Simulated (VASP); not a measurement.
# CrTeSe in VASP: a series of runs

Aim: see how the results for CrTeSe move with the level of theory and the settings. Levels: PBE, r2SCAN. Tasks: single point.

Everything below comes from runs of VASP 6.6.1. Logs are shortened: lines on timing, memory, paths and dates and some standing lists are left out, and cuts for length are marked.

### 1 The cell of the first run

The cell holds a slab with vacuum, 3 atoms: a = 3.367 Å, b = 3.367 Å, c = 30.271 Å, α = 90.00°, β = 90.00°, γ = 120.00°.

### 2 Single point, PBE

Contents of INCAR:

```
SYSTEM = CrTeSe
PREC     = Accurate       ! precision mode
ENCUT    = 520            ! plane-wave cutoff, eV
EDIFF    = 1E-6           ! SCF threshold, eV
ISMEAR   = -1             ! smearing method
SIGMA    = 0.02           ! smearing width, eV
LREAL    = .FALSE.        ! projectors in reciprocal space
LASPH    = .TRUE.         ! aspherical terms in the spheres
NELM     = 80             ! most SCF steps
ALGO     = Normal         ! electronic algorithm
ISIF     = 2              ! what is computed and relaxed
LWAVE    = .FALSE.        ! write WAVECAR
LCHARG   = .FALSE.        ! write CHGCAR
LDIPOL   = .TRUE.       
IDIPOL   = 3            
DIPOL    = 0.5 0.5 0.297
GGA      = PE             ! functional
NBANDS   = 19             ! bands
```

Contents of KPOINTS:

```
regular mesh
0
G
  12 12 1
  0 0 0
```

Contents of POSCAR:

```
CrTeSe
1.0
    3.3672455610      0.0000000000      0.0000000000
   -1.6836227805      2.9161201966      0.0000000000
    0.0000000000      0.0000000000     30.2706176368
Cr Se Te
1 1 1
Direct
    0.0000000000      0.0000000000      0.3010974394
    0.3333333333      0.6666666667      0.3488485343
    0.6666666667      0.3333333333      0.2420080764
```

Potentials or basis: VASP PAW PBE potentials, release 64 (Cr_pv, Se, Te).

On the command line:

```
$ cat potpaw_PBE.64/Cr_pv/POTCAR potpaw_PBE.64/Se/POTCAR potpaw_PBE.64/Te/POTCAR > POTCAR
$ mpirun -np 1 vasp_std > vasp.out
```

OUTCAR:

```text
SYSTEM = CrTeSe
   PREC = Accurate
   ENCUT = 520
   EDIFF = 1E-6
   ISMEAR = -1
   LREAL = .FALSE.
   LASPH = .TRUE.
   NELM = 80
   ISIF = 2
   GGA = PE

 ion  position               nearest neighbor table
   1  0.000  0.000  0.301-   2 2.42   2 2.42   2 2.42   3 2.64   3 2.64   3 2.64
   2  0.333  0.667  0.349-   1 2.42   1 2.42   1 2.42
   3  0.667  0.333  0.242-   1 2.64   1 2.64   1 2.64

  LATTYP: Found a hexagonal cell.
 ALAT       =     3.3672455610
 C/A-ratio  =     8.9897267925

  Lattice vectors:

 A1 = (   3.3672455610,   0.0000000000,   0.0000000000)
 A2 = (  -1.6836227805,   2.9161201966,   0.0000000000)
 A3 = (   0.0000000000,   0.0000000000,  30.2706176368)

Analysis of symmetry for initial positions (statically):
=====================================================================
 Subroutine PRICEL returns:
 Original cell was already a primitive cell.

 Routine SETGRP: Setting up the symmetry group for a
 hexagonal supercell.

 Subroutine GETGRP returns: Found  6 space group operations
 (whereof  6 operations were pure point group operations)
 out of a pool of 24 trial point group operations.

The static configuration has the point symmetry C_3v.

Analysis of symmetry for dynamics (positions and initial velocities):
=====================================================================
 Subroutine PRICEL returns:
 Original cell was already a primitive cell.

 Routine SETGRP: Setting up the symmetry group for a
 hexagonal supercell.

 Subroutine GETGRP returns: Found  6 space group operations
 (whereof  6 operations were pure point group operations)
 out of a pool of 24 trial point group operations.

The dynamic configuration has the point symmetry C_3v.

 Subroutine INISYM returns: Found  6 space group operations
 (whereof  6 operations are pure point group operations),
 and found     1 'primitive' translations

----------------------------------------------------------------------------------------

                                     Primitive cell

  volume of cell :     297.2361

  direct lattice vectors                    reciprocal lattice vectors
     3.367245561  0.000000000  0.000000000     0.296978638  0.171460697  0.000000000
    -1.683622780  2.916120197  0.000000000     0.000000000  0.342921393  0.000000000
     0.000000000  0.000000000 30.270617637     0.000000000  0.000000000  0.033035335

  length of vectors
     3.367245561  3.367245561 30.270617637     0.342921393  0.342921393  0.033035335

  position of ions in fractional coordinates (direct lattice)
     0.000000000  0.000000000  0.301097439
     0.333333333  0.666666667  0.348848534
     0.666666667  0.333333333  0.242008076

  ion indices of the primitive-cell ions
   primitive index   ion index
                 1           1
                 2           2
                 3           3

----------------------------------------------------------------------------------------

 KPOINTS: regular mesh

Automatic generation of k-mesh.
 Grid dimensions read from file:
 generate k-points for:   12   12    1

 Generating k-lattice:

  Cartesian coordinates                     Fractional coordinates (reciprocal lattice)
     0.024748220  0.014288391  0.000000000     0.083333333  0.000000000  0.000000000
     0.000000000  0.028576783  0.000000000     0.000000000  0.083333333  0.000000000
     0.000000000  0.000000000  0.033035335     0.000000000  0.000000000  1.000000000

  Length of vectors
     0.028576783  0.028576783  0.033035335

  Shift w.r.t. Gamma in fractional coordinates (k-lattice)
     0.000000000  0.000000000  0.000000000

 Subroutine IBZKPT returns following result:
 ===========================================

 Found     19 irreducible k-points:

 Following reciprocal coordinates:
            Coordinates               Weight
  0.000000  0.000000  0.000000      1.000000
  0.083333 -0.000000  0.000000      6.000000
  0.166667  0.000000  0.000000      6.000000
  0.250000  0.000000  0.000000      6.000000
  0.333333  0.000000  0.000000      6.000000
  0.416667  0.000000  0.000000      6.000000
[... 11 lines left out ...]
  0.333333  0.250000  0.000000     12.000000
  0.333333  0.333333  0.000000      2.000000
   k-points           NKPTS =     19   k-points in BZ     NKDIM =     19   number of bands    NBANDS=     19
   number of dos      NEDOS =    301   number of ions     NIONS =      3
   total plane-waves  NPLWV = 188160
   dimension x,y,z NGX =    28 NGY =   28 NGZ =  240
   dimension x,y,z NGXF=    56 NGYF=   56 NGZF=  480
   ions per type =               1   1   1
   NGX,Y,Z   is equivalent  to a cutoff of  13.82, 13.82, 13.18 a.u.
   NGXF,Y,Z  is equivalent  to a cutoff of  27.65, 27.65, 26.36 a.u.
 SYSTEM =  CrTeSe
   PREC   = accura    normal or accurate (medium, high low for compatibility)
   ISTART =      0    job   : 0-new  1-cont  2-samecut
   ICHARG =      2    charge: 1-file 2-atom 10-const
   ISPIN  =      1    spin polarized calculation?
   LNONCOLLINEAR =      F non collinear calculations
   LSORBIT =      F    spin-orbit coupling
   LASPH  =      T    aspherical Exc in radial PAW
   ENCUT  =  520.0 eV  38.22 Ry    6.18 a.u.   6.26  6.26 56.28*2*pi/ulx,y,z
   NELM   =     80;   NELMIN=  2; NELMDL= -5     # of ELM steps
   EDIFF  = 0.1E-05   stopping-criterion for ELM
   LREAL  =      F    real-space projection
   EDIFFG = 0.1E-04   stopping-criterion for IOM
   NSW    =      0    number of steps for IOM
   IBRION =     -1    ionic relax: 0-MD 1-quasi-New 2-CG
   NFREE  =      0    steps in history (QN), initial steepest desc. (CG)
   ISIF   =      2    stress and relaxation
   ISYM   =      2    0-nonsym 1-usesym 2-fastsym
   POTIM  = 0.5000    time-step for ionic-motion
   TEBEG  =    0.0;   TEEND  =   0.0 temperature during run
   PSTRESS=    0.0 pullay stress
   NELECT =      24.0000    total number of electrons
   NUPDOWN=      -1.0000    fix difference up-down
   EMIN   =  10.00;   EMAX   =-10.00  energy-range for DOS
   EFERMI =   0.00;   METHOD = LEGACY
   ISMEAR =    -1;   SIGMA  =   0.02  broadening in eV -4-tet -1-fermi 0-gaus
   EFERMI_NEDOS =   21; number of points for ismear=-14 and -15
   IALGO  =     38    algorithm
   IMIX   =      4    mixing-type and parameters
     AMIX     =   0.40;   BMIX     =  1.00
     AMIX_MAG =   1.60;   BMIX_MAG =  1.00
  volume/ion in A,a.u.               =      99.08       668.62
  Fermi-wavevector in a.u.,A,eV,Ry     =   0.707584  1.337140  6.812101  0.500675
  Thomas-Fermi vector in A             =   1.793672
   LORBIT       =      0    0 simple, 1 ext, 2 COOP (PROOUT), +10 PAW based schemes
   GGA     = PE    functional components
[... 5 lines left out ...]
 non-spin polarized calculation
  energy-cutoff  :      520.00
  volume of cell :      297.24
 maximum number of plane-waves:      8081
 NGX is ok and might be reduce to    28
   NGX = 13   NGY = 13   NGZ =113

 number of electron      24.0000010 magnetization

 dipolmoment           0.000000      0.000000      0.037452 electrons x Angstroem

 Free energy of the ion-electron system (eV)
  ---------------------------------------------------
  ext. energy  EPLUGINS =         0.00000000
  ---------------------------------------------------
  free energy    TOTEN  =       -16.63769544 eV

  energy without entropy =      -16.63610188  energy(sigma->0) =      -16.63689866

 E-fermi :  -2.0076     XC(G=0):  -2.6241

 val. band max:       -2.1644566260   @ k =   0.3333   0.2500   0.0000
 cond. band min:      -2.0055245598   @ k =   0.3333   0.3333   0.0000
 fundamental gap:      0.1589320662
 Fermi energy:        -2.0076417857

 k-point     1 :       0.0000    0.0000    0.0000
  band No.  band energies     occupation
      1     -45.4334      2.00000
      2     -45.4334      2.00000
      3     -45.3482      2.00000
      4     -16.4147      2.00000
      5     -15.2063      2.00000
      6      -7.6301      2.00000
[... 11 lines left out ...]
     18       2.3256      0.00000
     19       2.4315      0.00000

 k-point     2 :       0.0833   -0.0000    0.0000
  band No.  band energies     occupation
      1     -45.4364      2.00000
      2     -45.4341      2.00000
      3     -45.3476      2.00000
      4     -16.3265      2.00000
      5     -15.1199      2.00000
      6      -7.5216      2.00000
[... 11 lines left out ...]
     18       2.4596      0.00000
     19       2.5585      0.00000

 k-point     3 :       0.1667    0.0000    0.0000
  band No.  band energies     occupation
      1     -45.4445      2.00000
      2     -45.4360      2.00000
      3     -45.3460      2.00000
      4     -16.0749      2.00000
      5     -14.8634      2.00000
      6      -7.2082      2.00000
[... 11 lines left out ...]
     18       2.8261      0.00000
     19       2.9151      0.00000

 k-point     4 :       0.2500    0.0000    0.0000
  band No.  band energies     occupation
      1     -45.4555      2.00000
      2     -45.4387      2.00000
      3     -45.3438      2.00000
      4     -15.7034      2.00000
      5     -14.4468      2.00000
      6      -6.7513      2.00000
[... 297 lines left out ...]
     18       3.9715      0.00000
     19       4.6750      0.00000

 k-point    18 :       0.3333    0.2500    0.0000
  band No.  band energies     occupation
      1     -45.4696      2.00000
      2     -45.4569      2.00000
      3     -45.3386      2.00000
      4     -14.6949      2.00000
      5     -12.8202      2.00000
      6      -7.6098      2.00000
[... 11 lines left out ...]
     18       4.0637      0.00000
     19       4.6356      0.00000

 k-point    19 :       0.3333    0.3333    0.0000
  band No.  band energies     occupation
      1     -45.4651      2.00000
      2     -45.4633      2.00000
      3     -45.3383      2.00000
      4     -14.6357      2.00000
      5     -12.6826      2.00000
      6      -7.1751      2.00000
[... 11 lines left out ...]
     18       4.0247      0.00000
     19       4.6791      0.00000

------------------------ aborting loop because EDIFF is reached ----------------------------------------

 vacuum level on the upper side and lower side of the slab       (xc-potential included)         0.332        -0.346

  FORCE on cell =-STRESS in cart. coord.  units (eV):
  Direction    XX          YY          ZZ          XY          YZ          ZX
  --------------------------------------------------------------------------------------
  -------------------------------------------------------------------------------------
  Total        0.2317080      0.2317080      0.7726339      0.0000000     -0.0000000     -0.0000000
  in kB        1.2489648      1.2489648      4.1646916      0.0000000     -0.0000000     -0.0000000
  external PRESSURE =       2.2208737 kB  Pullay stress =       0.0000000 kB

 VOLUME and BASIS-vectors are now :
 -----------------------------------------------------------------------------
  energy-cutoff  :      520.00
  volume of cell :      297.24
      direct lattice vectors                 reciprocal lattice vectors
     3.367245561  0.000000000  0.000000000     0.296978638  0.171460697  0.000000000
    -1.683622780  2.916120197  0.000000000     0.000000000  0.342921393  0.000000000
     0.000000000  0.000000000 30.270617637     0.000000000  0.000000000  0.033035335

 POSITION                                       TOTAL-FORCE (eV/Angst)
 -----------------------------------------------------------------------------------
      0.00000      0.00000      9.11441         0.000000     -0.000000     -0.024499
     -0.00000      1.94408     10.55986         0.000000     -0.000000      0.254635
      1.68362      0.97204      7.32573        -0.000000      0.000000     -0.230135
 -----------------------------------------------------------------------------------
    total drift:                                0.000000      0.000000     -0.000313

  FREE ENERGIE OF THE ION-ELECTRON SYSTEM (eV)
  ---------------------------------------------------
  free  energy   TOTEN  =       -16.6376954421 eV

  energy  without entropy=      -16.6361018799  energy(sigma->0) =      -16.63689866

 vacuum level on the upper side and lower side of the slab         2.849         2.159
```

Wall time 7 min (1 thread of Intel Xeon 8259CL, shared host); peak memory 0.54 GiB.

What came out:

```
Free energy            : -16.6377 eV
Largest force          : 0.255 eV/Å
Band gap on the k mesh : 0.03 eV
```

Forces on the atoms (eV/Å):
```
Cr   0.000  0.000 -0.024
Se   0.000  0.000  0.255
Te   0.000  0.000 -0.230
```

Caveat: the smearing spreads over this small gap; semilocal functionals underestimate gaps, and a narrow one can read as zero; spin-orbit coupling is left out, which moves the levels of the heavy elements.

### 3 Single point, r2SCAN

POSCAR is that of step 2.

Contents of INCAR.step1:

```
  ALGO = Normal
  DIPOL = 0.5 0.5 0.297
  EDIFF = 1E-4
  ENCUT = 520
  GGA = PE
  IDIPOL = 3
  ISMEAR = -1
  LASPH = True
  LCHARG = False
  LDIPOL = True
  LREAL = False
  LWAVE = True
  NBANDS = 19
  NELM = 100
  PREC = Accurate
  SIGMA = 0.02
```

Contents of INCAR.step2:

```
  ALGO = Normal
  DIPOL = 0.5 0.5 0.297
  EDIFF = 1E-7
  ENCUT = 520
  IDIPOL = 3
  ISIF = 2
  ISMEAR = -1
  ISTART = 1
  LASPH = True
  LCHARG = False
  LDIPOL = True
  LMIXTAU = True
  LREAL = False
  LWAVE = False
  METAGGA = R2SCAN
  NBANDS = 19
  NELM = 100
  PREC = Accurate
  SIGMA = 0.02
```

Contents of KPOINTS:

```
k-points
0
Gamma
  12 12 1
```

Potentials or basis: VASP PAW PBE potentials, release 64 (Cr_pv, Se, Te).

On the command line:

```
$ cat potpaw_PBE.64/Cr_pv/POTCAR potpaw_PBE.64/Se/POTCAR potpaw_PBE.64/Te/POTCAR > POTCAR
$ cp INCAR.step1 INCAR
$ mpirun -np 1 vasp_std > vasp.out
$ cp INCAR.step2 INCAR
$ mpirun -np 1 vasp_std > vasp.out
```

OUTCAR:

```text
EDIFF = 1E-7
   ENCUT = 520
   ISIF = 2
   ISMEAR = -1
   ISTART = 1
   LASPH = True
   LREAL = False
   METAGGA = R2SCAN
   NELM = 100
   PREC = Accurate

 ion  position               nearest neighbor table
   1  0.000  0.000  0.301-   2 2.42   2 2.42   2 2.42   3 2.64   3 2.64   3 2.64
   2  0.333  0.667  0.349-   1 2.42   1 2.42   1 2.42
   3  0.667  0.333  0.242-   1 2.64   1 2.64   1 2.64

  LATTYP: Found a hexagonal cell.
 ALAT       =     3.3672455610
 C/A-ratio  =     8.9897267925

  Lattice vectors:

 A1 = (   3.3672455610,   0.0000000000,   0.0000000000)
 A2 = (  -1.6836227805,   2.9161201966,   0.0000000000)
 A3 = (   0.0000000000,   0.0000000000,  30.2706176368)

Analysis of symmetry for initial positions (statically):
=====================================================================
 Subroutine PRICEL returns:
 Original cell was already a primitive cell.

 Routine SETGRP: Setting up the symmetry group for a
 hexagonal supercell.

 Subroutine GETGRP returns: Found  6 space group operations
 (whereof  6 operations were pure point group operations)
 out of a pool of 24 trial point group operations.

[... 164 lines left out ...]
 fundamental gap:      0.0703614024
 Fermi energy:        -2.1389507639

 k-point     1 :       0.0000    0.0000    0.0000
  band No.  band energies     occupation
      1     -47.2548      2.00000
      2     -47.2548      2.00000
      3     -47.2195      2.00000
      4     -17.1963      2.00000
      5     -15.9289      2.00000
      6      -8.0285      2.00000
[... 395 lines left out ...]
      6      -7.6281      2.00000
[... 11 lines left out ...]
     18       3.0495      0.00000
     19       4.3213      0.00000

------------------------ aborting loop because EDIFF is reached ----------------------------------------

 vacuum level on the upper side and lower side of the slab       (xc-potential included)         0.372        -0.400

  FORCE on cell =-STRESS in cart. coord.  units (eV):
  Direction    XX          YY          ZZ          XY          YZ          ZX
  --------------------------------------------------------------------------------------
  -------------------------------------------------------------------------------------
  Total        0.0339721      0.0339721     -0.0268439      0.0000000      0.0000000      0.0000000
  in kB        0.1831184      0.1831184     -0.1446956      0.0000000      0.0000000      0.0000000
  external PRESSURE =       0.0738471 kB  Pullay stress =       0.0000000 kB

 VOLUME and BASIS-vectors are now :
 -----------------------------------------------------------------------------
  energy-cutoff  :      520.00
  volume of cell :      297.24
      direct lattice vectors                 reciprocal lattice vectors
     3.367245561  0.000000000  0.000000000     0.296978638  0.171460697  0.000000000
    -1.683622780  2.916120197  0.000000000     0.000000000  0.342921393  0.000000000
     0.000000000  0.000000000 30.270617637     0.000000000  0.000000000  0.033035335

 POSITION                                       TOTAL-FORCE (eV/Angst)
 -----------------------------------------------------------------------------------
      0.00000      0.00000      9.11441         0.000000     -0.000000      0.008652
     -0.00000      1.94408     10.55986        -0.000000      0.000000     -0.009990
      1.68362      0.97204      7.32573         0.000000     -0.000000      0.001338
 -----------------------------------------------------------------------------------
    total drift:                               -0.000001      0.000001     -0.001759

  FREE ENERGIE OF THE ION-ELECTRON SYSTEM (eV)
  ---------------------------------------------------
  free  energy   TOTEN  =       -54.9880956079 eV

  energy  without entropy=      -54.9869445190  energy(sigma->0) =      -54.98752006

 vacuum level on the upper side and lower side of the slab         2.901         2.116
```

OUTCAR.step1:

```text
EDIFF = 1E-4
   ENCUT = 520
   GGA = PE
   ISMEAR = -1
   LASPH = True
   LREAL = False
   NELM = 100
   PREC = Accurate

[... 636 lines left out ...]
     -0.00000      1.94408     10.55986         0.000000      0.000000      0.251594
      1.68362      0.97204      7.32573         0.000000     -0.000000     -0.224634
 -----------------------------------------------------------------------------------
    total drift:                               -0.000000      0.000000     -0.001446

  FREE ENERGIE OF THE ION-ELECTRON SYSTEM (eV)
  ---------------------------------------------------
  free  energy   TOTEN  =       -16.6372268809 eV

  energy  without entropy=      -16.6356308963  energy(sigma->0) =      -16.63642889

 vacuum level on the upper side and lower side of the slab         1.841         1.795
```

It took 26 min on 1 thread of Intel Xeon 8259CL, shared host; peak memory 0.58 GiB.

What came out:

- Free energy: -54.9881 eV
- Largest force: 0.010 eV/Å
- Band gap on the k mesh: 0.07 eV (least direct gap 0.11 eV)

Forces in eV/Å, atoms in the order of the input:
```
Cr   0.000  0.000  0.009
Se   0.000  0.000 -0.010
Te   0.000  0.000  0.001
```

Caveat: semilocal functionals underestimate gaps, and a narrow one can read as zero; the PAW data sets were made with another functional, which shifts forces and pressure a little; spin-orbit coupling is left out, which moves the levels of the heavy elements. Spin polarisation is off, so any magnetic state and its effect on volume and gap are missing.

The gap in the log of VASP goes by the Fermi energy; the results here count the filled bands.